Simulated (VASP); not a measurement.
# Al2O3 (R-3c) in VASP: notebook

Aim: see how the results for Al2O3 move with the level of theory and the settings. Levels: PBEsol, PBE. Tasks: single point.

All numbers are computed with VASP 6.6.1; they aren't measurements. Logs are shortened: lines on timing, memory, paths and dates and some standing lists are left out, and cuts for length are marked.

**1. The cell of the first run**

Symmetry: R-3c, No. 167, trigonal system. The conventional cell has a = 4.760 Å, b = 4.760 Å, c = 12.996 Å, α = 90.00°, β = 90.00°, γ = 120.00°. Within 2.5 Å of Al (site symmetry 3) lie 6 O at 1.85 to 1.97 Å. Within 2.9 Å of O (site symmetry 2) lie 4 Al at 1.85 to 1.97 Å and 12 O at 2.53 to 2.86 Å.

**2. Single point, PBEsol**

INCAR reads:

```
SYSTEM = Al2O3
ALGO = Normal ; EDIFF = 1E-6
ENCUT = 1340 ; GGA = PS
GGA_COMPAT = .FALSE. ; ISIF = 2
ISMEAR = -1 ; LASPH = .TRUE.
LCHARG = .TRUE. ; LELF = .TRUE.
LREAL = .FALSE. ; LVHAR = .TRUE.
LWAVE = .FALSE. ; NBANDS = 35
NELM = 120 ; PREC = Accurate
SIGMA = 0.05
```

KPOINTS reads:

```
k-points
0
G
  7 7 7
  0 0 0
```

POSCAR reads:

```
Al2O3
1.0
    2.3802500000      1.3742379782      4.3318666667
   -2.3802500000      1.3742379782      4.3318666667
    0.0000000000     -2.7484759565      4.3318666667
Al O
4 6
Direct
    0.8521600000      0.8521600000      0.8521600000
    0.6478400000      0.6478400000      0.6478400000
    0.1478400000      0.1478400000      0.1478400000
    0.3521600000      0.3521600000      0.3521600000
    0.0566800000      0.7500000000      0.4433200000
    0.7500000000      0.4433200000      0.0566800000
    0.4433200000      0.0566800000      0.7500000000
    0.9433200000      0.2500000000      0.5566800000
    0.2500000000      0.5566800000      0.9433200000
    0.5566800000      0.9433200000      0.2500000000
```

Potentials or basis: VASP PAW PBE potentials, release 64 (Al, O_h).

The run is started by

```
$ cat potpaw_PBE.64/Al/POTCAR potpaw_PBE.64/O_h/POTCAR > POTCAR
$ mpirun -np 1 vasp_std > vasp.out
```

OUTCAR:

```text
SYSTEM = Al2O3
   EDIFF = 1E-6
   ENCUT = 1340
   GGA = PS
   ISIF = 2
   ISMEAR = -1
   LASPH = .TRUE.
   LREAL = .FALSE.
   NELM = 120
   PREC = Accurate

 ion  position               nearest neighbor table
   1  0.852  0.852  0.852-   8 1.85   9 1.85  10 1.85   6 1.97   7 1.97   5 1.97   2 2.66   3 2.79
                             3 2.79   3 2.79   2 3.22   2 3.22   2 3.22
   2  0.648  0.648  0.648-   9 1.85   8 1.85  10 1.85   5 1.97   7 1.97   6 1.97   1 2.66   4 2.79
                             4 2.79   4 2.79   1 3.22   1 3.22   1 3.22
   3  0.148  0.148  0.148-   5 1.85   6 1.85   7 1.85   9 1.97  10 1.97   8 1.97   4 2.66   1 2.79
                             1 2.79   1 2.79   4 3.22   4 3.22   4 3.22
   4  0.352  0.352  0.352-   6 1.85   5 1.85   7 1.85   8 1.97  10 1.97   9 1.97   3 2.66   2 2.79
                             2 2.79   2 2.79   3 3.22   3 3.22   3 3.22
   5  0.057  0.750  0.443-   3 1.85   4 1.85   2 1.97   1 1.97
   6  0.750  0.443  0.057-   4 1.85   3 1.85   1 1.97   2 1.97
   7  0.443  0.057  0.750-   3 1.85   4 1.85   1 1.97   2 1.97
   8  0.943  0.250  0.557-   1 1.85   2 1.85   4 1.97   3 1.97
   9  0.250  0.557  0.943-   2 1.85   1 1.85   3 1.97   4 1.97
  10  0.557  0.943  0.250-   1 1.85   2 1.85   3 1.97   4 1.97

  LATTYP: Found a trigonal (rhomboedric) cell.
 ALAT       =     5.1302230849
 COS(alpha) =     0.5694707703

  Lattice vectors:

 A1 = (   2.3802500000,   1.3742379782,   4.3318666667)
 A2 = (  -2.3802500000,   1.3742379782,   4.3318666667)
 A3 = (   0.0000000000,  -2.7484759565,   4.3318666667)

Analysis of symmetry for initial positions (statically):
=====================================================================
 Subroutine PRICEL returns:
 Original cell was already a primitive cell.

 Routine SETGRP: Setting up the symmetry group for a
 trigonal (rhombohedral) supercell.

 Subroutine GETGRP returns: Found 12 space group operations
 (whereof  6 operations were pure point group operations)
 out of a pool of 12 trial point group operations.

The static configuration has the point symmetry S_6 .
 The point group associated with its full space group is D_3d.

Analysis of symmetry for dynamics (positions and initial velocities):
=====================================================================
 Subroutine PRICEL returns:
 Original cell was already a primitive cell.

 Routine SETGRP: Setting up the symmetry group for a
 trigonal (rhombohedral) supercell.

 Subroutine GETGRP returns: Found 12 space group operations
 (whereof  6 operations were pure point group operations)
 out of a pool of 12 trial point group operations.

The dynamic configuration has the point symmetry S_6 .
 The point group associated with its full space group is D_3d.

 Subroutine INISYM returns: Found 12 space group operations
 (whereof  6 operations are pure point group operations),
 and found     1 'primitive' translations

----------------------------------------------------------------------------------------

                                     Primitive cell

  volume of cell :      85.0180

  direct lattice vectors                    reciprocal lattice vectors
     2.380250000  1.374237978  4.331866667     0.210061968  0.121279334  0.076949121
    -2.380250000  1.374237978  4.331866667    -0.210061968  0.121279334  0.076949121
     0.000000000 -2.748475957  4.331866667     0.000000000 -0.242558668  0.076949121

  length of vectors
     5.130223085  5.130223085  5.130223085     0.254471756  0.254471756  0.254471756

  position of ions in fractional coordinates (direct lattice)
     0.852160000  0.852160000  0.852160000
     0.647840000  0.647840000  0.647840000
     0.147840000  0.147840000  0.147840000
     0.352160000  0.352160000  0.352160000
     0.056680000  0.750000000  0.443320000
     0.750000000  0.443320000  0.056680000
     0.443320000  0.056680000  0.750000000
     0.943320000  0.250000000  0.556680000
     0.250000000  0.556680000  0.943320000
     0.556680000  0.943320000  0.250000000

  ion indices of the primitive-cell ions
   primitive index   ion index
                 1           1
                 2           2
                 3           3
                 4           4
                 5           5
                 6           6
                 7           7
                 8           8
                 9           9
                10          10

----------------------------------------------------------------------------------------

 KPOINTS: k-points

Automatic generation of k-mesh.
 Grid dimensions read from file:
 generate k-points for:    7    7    7

 Generating k-lattice:

  Cartesian coordinates                     Fractional coordinates (reciprocal lattice)
     0.030008853  0.017325619  0.010992732     0.142857143  0.000000000  0.000000000
    -0.030008853  0.017325619  0.010992732     0.000000000  0.142857143  0.000000000
     0.000000000 -0.034651238  0.010992732     0.000000000  0.000000000  0.142857143

  Length of vectors
     0.036353108  0.036353108  0.036353108

  Shift w.r.t. Gamma in fractional coordinates (k-lattice)
     0.000000000  0.000000000  0.000000000

 Subroutine IBZKPT returns following result:
 ===========================================

 Found     44 irreducible k-points:

 Following reciprocal coordinates:
            Coordinates               Weight
  0.000000  0.000000  0.000000      1.000000
  0.142857  0.000000 -0.000000      6.000000
  0.285714  0.000000 -0.000000      6.000000
  0.428571 -0.000000 -0.000000      6.000000
  0.142857  0.142857 -0.000000      6.000000
  0.285714  0.142857  0.000000     12.000000
[... 16 lines left out ...]
  0.285714  0.285714  0.142857      6.000000
  0.428571  0.285714  0.142857     12.000000
 [... further k-points ...]
   k-points           NKPTS =     44   k-points in BZ     NKDIM =     44   number of bands    NBANDS=     35
   number of dos      NEDOS =    301   number of ions     NIONS =     10
   total plane-waves  NPLWV = 262144
   dimension x,y,z NGX =    64 NGY =   64 NGZ =   64
   dimension x,y,z NGXF=   128 NGYF=  128 NGZF=  128
   ions per type =               4   6
   NGX,Y,Z   is equivalent  to a cutoff of  20.74, 20.74, 20.74 a.u.
   NGXF,Y,Z  is equivalent  to a cutoff of  41.48, 41.48, 41.48 a.u.
 SYSTEM =  Al2O3
   PREC   = accura    normal or accurate (medium, high low for compatibility)
   ISTART =      0    job   : 0-new  1-cont  2-samecut
   ICHARG =      2    charge: 1-file 2-atom 10-const
   ISPIN  =      1    spin polarized calculation?
   LNONCOLLINEAR =      F non collinear calculations
   LSORBIT =      F    spin-orbit coupling
   LASPH  =      T    aspherical Exc in radial PAW
   ENCUT  = 1340.0 eV  98.49 Ry    9.92 a.u.  15.31 15.31 15.31*2*pi/ulx,y,z
   NELM   =    120;   NELMIN=  2; NELMDL= -5     # of ELM steps
   EDIFF  = 0.1E-05   stopping-criterion for ELM
   LREAL  =      F    real-space projection
   EDIFFG = 0.1E-04   stopping-criterion for IOM
   NSW    =      0    number of steps for IOM
   IBRION =     -1    ionic relax: 0-MD 1-quasi-New 2-CG
   NFREE  =      0    steps in history (QN), initial steepest desc. (CG)
   ISIF   =      2    stress and relaxation
   ISYM   =      2    0-nonsym 1-usesym 2-fastsym
   POTIM  = 0.5000    time-step for ionic-motion
   TEBEG  =    0.0;   TEEND  =   0.0 temperature during run
   PSTRESS=    0.0 pullay stress
   NELECT =      48.0000    total number of electrons
   NUPDOWN=      -1.0000    fix difference up-down
   EMIN   =  10.00;   EMAX   =-10.00  energy-range for DOS
   EFERMI =   0.00;   METHOD = LEGACY
   ISMEAR =    -1;   SIGMA  =   0.05  broadening in eV -4-tet -1-fermi 0-gaus
   EFERMI_NEDOS =   21; number of points for ismear=-14 and -15
   IALGO  =     38    algorithm
   IMIX   =      4    mixing-type and parameters
     AMIX     =   0.40;   BMIX     =  1.00
     AMIX_MAG =   1.60;   BMIX_MAG =  1.00
  volume/ion in A,a.u.               =       8.50        57.37
  Fermi-wavevector in a.u.,A,eV,Ry     =   1.353064  2.556920 24.909299  1.830782
  Thomas-Fermi vector in A             =   2.480350
   LORBIT       =      0    0 simple, 1 ext, 2 COOP (PROOUT), +10 PAW based schemes
   GGA     = PS    functional components
   LHFCALC =     F    Hartree Fock is set to
   AEXX    =    0.0000 exact exchange contribution
   IVDW    =     0    specifies the selected vdW correction
   LEPSILON=     F    determine dielectric tensor
   LRPA    =     F    only Hartree local field effects (RPA)
 non-spin polarized calculation
  energy-cutoff  :     1340.00
  volume of cell :       85.02
 maximum number of plane-waves:      9515
 NGX is ok and might be reduce to    64

 number of electron      47.9999999 magnetization

 Free energy of the ion-electron system (eV)
  ---------------------------------------------------
  ext. energy  EPLUGINS =         0.00000000
  ---------------------------------------------------
  free energy    TOTEN  =       -78.72074099 eV

  energy without entropy =      -78.72074099  energy(sigma->0) =      -78.72074099

 E-fermi :   7.6680     XC(G=0): -11.9483

 val. band max:        6.5757206941   @ k =   0.0000   0.0000   0.0000
 cond. band min:      12.7015588467   @ k =   0.0000   0.0000   0.0000
 fundamental gap:      6.1258381527
 Fermi energy:         7.6679900683

 k-point     1 :       0.0000    0.0000    0.0000
  band No.  band energies     occupation
      1     -12.6281      2.00000
      2     -10.2498      2.00000
      3      -9.9641      2.00000
      4      -9.9641      2.00000
      5      -9.6447      2.00000
      6      -9.6447      2.00000
[... 27 lines left out ...]
     34      20.0568      0.00000
     35      21.0487      0.00000

 k-point     2 :       0.1429    0.0000   -0.0000
  band No.  band energies     occupation
      1     -12.5208      2.00000
      2     -10.2938      2.00000
      3     -10.0392      2.00000
      4      -9.9871      2.00000
      5      -9.6971      2.00000
      6      -9.6509      2.00000
[... 27 lines left out ...]
     34      19.5420      0.00000
     35      20.9135      0.00000

 k-point     3 :       0.2857    0.0000   -0.0000
  band No.  band energies     occupation
      1     -12.2109      2.00000
      2     -10.6268      2.00000
      3     -10.0286      2.00000
      4     -10.0201      2.00000
      5      -9.8176      2.00000
      6      -9.6935      2.00000
[... 27 lines left out ...]
     34      19.8270      0.00000
     35      20.1804      0.00000

 k-point     4 :       0.4286   -0.0000   -0.0000
  band No.  band energies     occupation
      1     -11.7367      2.00000
      2     -11.1700      2.00000
      3     -10.0111      2.00000
      4      -9.9390      2.00000
      5      -9.9169      2.00000
      6      -9.7900      2.00000
[... 27 lines left out ...]
     34      19.4450      0.00000
     35      19.6322      0.00000

 k-point     5 :       0.1429    0.1429   -0.0000
  band No.  band energies     occupation
      1     -12.4913      2.00000
      2     -10.3134      2.00000
      3     -10.0559      2.00000
      4      -9.9847      2.00000
      5      -9.7416      2.00000
      6      -9.6329      2.00000
[... 638 lines left out ...]
 k-point    22 :      -0.1429    0.1429    0.1429
  band No.  band energies     occupation
      1     -12.2409      2.00000
      2     -10.4679      2.00000
      3     -10.1461      2.00000
      4      -9.9857      2.00000
      5      -9.8672      2.00000
      6      -9.6908      2.00000
[... 27 lines left out ...]
     34      19.5501      0.00000
     35      20.4823      0.00000

 k-point    23 :       0.2857    0.2857    0.1429
  band No.  band energies     occupation
      1     -12.2877      2.00000
      2     -10.6233      2.00000
      3     -10.0866      2.00000
      4      -9.9002      2.00000
      5      -9.8654      2.00000
      6      -9.6138      2.00000
[... 27 lines left out ...]
     34      19.9089      0.00000
     35      20.5187      0.00000

 k-point    24 :       0.4286    0.2857    0.1429
  band No.  band energies     occupation
      1     -12.0088      2.00000
      2     -10.7276      2.00000
      3     -10.2874      2.00000
      4     -10.0622      2.00000
      5      -9.8656      2.00000
      6      -9.5879      2.00000
[... 27 lines left out ...]
     34      20.0028      0.00000
     35      20.3862      0.00000

 [... further k-points ...]

------------------------ aborting loop because EDIFF is reached ----------------------------------------

  FORCE on cell =-STRESS in cart. coord.  units (eV):
  Direction    XX          YY          ZZ          XY          YZ          ZX
  --------------------------------------------------------------------------------------
  -------------------------------------------------------------------------------------
  Total        0.9235266      0.9235266      0.5475744      0.0000000     -0.0000000      0.0000000
  in kB       17.4040021     17.4040021     10.3191243      0.0000000     -0.0000000      0.0000000
  external PRESSURE =      15.0423762 kB  Pullay stress =       0.0000000 kB

 VOLUME and BASIS-vectors are now :
 -----------------------------------------------------------------------------
  energy-cutoff  :     1340.00
  volume of cell :       85.02
      direct lattice vectors                 reciprocal lattice vectors
     2.380250000  1.374237978  4.331866667     0.210061968  0.121279334  0.076949121
    -2.380250000  1.374237978  4.331866667    -0.210061968  0.121279334  0.076949121
     0.000000000 -2.748475957  4.331866667     0.000000000 -0.242558668  0.076949121

 POSITION                                       TOTAL-FORCE (eV/Angst)
 -----------------------------------------------------------------------------------
      0.00000     -0.00000     11.07433         0.000000      0.000000     -0.053879
      0.00000     -0.00000      8.41907         0.000000     -0.000000      0.053879
      0.00000     -0.00000      1.92127         0.000000     -0.000000      0.053879
      0.00000     -0.00000      4.57653         0.000000      0.000000     -0.053879
     -1.65027     -0.10988      5.41483        -0.043368     -0.075115     -0.000000
      0.72998      1.48412      5.41483        -0.043368      0.075115     -0.000000
      0.92030     -1.37424      5.41483         0.086736      0.000000      0.000000
      1.65027      0.10988      7.58077         0.043368      0.075115     -0.000000
     -0.72998     -1.48412      7.58077         0.043368     -0.075115     -0.000000
     -0.92030      1.37424      7.58077        -0.086736      0.000000      0.000000
 -----------------------------------------------------------------------------------
    total drift:                               -0.000000      0.000000     -0.000000

  FREE ENERGIE OF THE ION-ELECTRON SYSTEM (eV)
  ---------------------------------------------------
  free  energy   TOTEN  =       -78.7207409853 eV

  energy  without entropy=      -78.7207409852  energy(sigma->0) =      -78.72074099
```

Wall time 6.7 min (1 thread of Intel Xeon 6975P-C (Granite Rapids), shared host); peak memory 0.76 GiB.

What came out:

| Property | Result |
| --- | --- |
| Free energy | -78.7207 eV |
| Pressure | 1.5 GPa |
| Largest force | 0.087 eV/Å |
| Band gap on the k mesh | 6.13 eV |

Forces in eV/Å, atoms in the order of the input:
```
Al   0.000  0.000 -0.054
Al   0.000  0.000  0.054
Al   0.000  0.000  0.054
Al   0.000  0.000 -0.054
O   -0.043 -0.075  0.000
O   -0.043  0.075  0.000
O    0.087  0.000  0.000
O    0.043  0.075  0.000
O    0.043 -0.075  0.000
O   -0.087  0.000  0.000
```

Stress tensor (GPa, compression positive):
```
1.74 0.00 0.00
0.00 1.74 0.00
0.00 0.00 1.03
```

Levels at points of the mesh, in eV from the valence-band top:
| k point | band 22 | band 23 | band 24 | band 25 | band 26 | band 27 |
| --- | --- | --- | --- | --- | --- | --- |
| (0.00, 0.00, 0.00) | -0.04 | -0.04 | 0.00 | 6.13 | 8.99 | 10.67 |

Caveat: the PAW data sets were made with another functional, which shifts forces and pressure a little.

[end of part 1 of 2]
